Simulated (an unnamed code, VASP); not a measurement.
## ZnO in VASP and in the unnamed code

File POSCAR:

```
ZnO
1.0
    0.0000000000      2.1337703972      2.1337703972
    2.1337703972      0.0000000000      2.1337703972
    2.1337703972      2.1337703972      0.0000000000
Zn O
1 1
Direct
    0.0000000000      0.0000000000      0.0000000000
    0.5000000000      0.5000000000      0.5000000000
```

Contents of INCAR.step1:

```
PREC = Accurate
ENCUT = 520
EDIFF = 1E-5
ISMEAR = 0
SIGMA = 0.01
LREAL = False
LASPH = True
NELM = 60
ALGO = Normal
ISIF = 2
LWAVE = True
LCHARG = False
GGA = PE
NBANDS = 16
KPAR = 2
```

Contents of INCAR.step2:

```
PREC = Accurate
ENCUT = 520
EDIFF = 1E-6
ISMEAR = 0
SIGMA = 0.01
LREAL = False
LASPH = True
NELM = 60
ALGO = Normal
ISIF = 2
LWAVE = False
LCHARG = False
GGA = PE
LHFCALC = True
AEXX = 1.0
ALDAC = 0.0
AGGAC = 0.0
PRECFOCK = Normal
ISTART = 1
NBANDS = 16
KPAR = 2
```

File KPOINTS:

```
regular mesh
0
Gamma
  8 8 8
```

Input for the unnamed code:

```yaml
crystal:
  lattice:
    - [0.0, 2.1337703972, 2.1337703972]
    - [2.1337703972, 0.0, 2.1337703972]
    - [2.1337703972, 2.1337703972, 0.0]
  atoms:
    - { symbol: Zn, position: [0.0, 0.0, 0.0] }
    - { symbol: O, position: [0.5, 0.5, 0.5] }
kpoints:
  mp_grid: { grid: [8, 8, 8] }
  band_path:
    path:
      - [0.0, 0.0, 0.0]
      - [0.5, 0.0, 0.5]
      - [0.625, 0.25, 0.625]
      - [0.375, 0.375, 0.75]
      - [0.5, 0.5, 0.5]
      - [0.5, 0.25, 0.75]
      - [0.0, 0.0, 0.5]
    npoints: 1
hamiltonian:
  xc: hf
scf:
  occupations: { method: fixed }
  n_extra_bands: 4
output:
  forces: true
  stress: true
  eigenvalues: true
```

Alike in both runs: task single point; functional HF; k mesh 8 × 8 × 8; no spin polarisation.

```csv
,VASP,unnamed code
version,VASP 6.6.1,unnamed code
potentials or method,"VASP PAW PBE potentials, release 64 (Zn, O)","plane waves, PAW"
plane-wave cutoff (eV),520,420
occupations,"gaussian, width 0.01 eV",fixed
valence electrons in the cell,18,18
```

```tsv
	VASP	unnamed code	unnamed code less VASP
gap on the k mesh at the Fermi level (eV)	11.99	12.12	+0.125
pressure (GPa)	5.3	3.3	-1.98
```

VASP's potentials were made for PBE, not for HF. The unnamed code's warnings: stress exchange threshold loose, stress scf threshold loose.

Run times:

|  | VASP | unnamed code |
| --- | --- | --- |
| wall time | not given | 56 s |
| run on | 2 cores (one MPI rank each) | 2 threads |
| processor | AMD EPYC 9R45 (Zen 5) | not recorded |
| launch command | `mpirun -np 2 vasp_std > vasp.out` | `dft run input.yaml --threads 2 --pin off --max-ram 2211MiB --backend cpu --events-out ev --progress --plain --runs-dir out` |

Each time is that of a single run on a host shared with other jobs, which can slow it. A time includes anything else that the run computed. The unnamed code was a development build. These times show the scale of the cost.
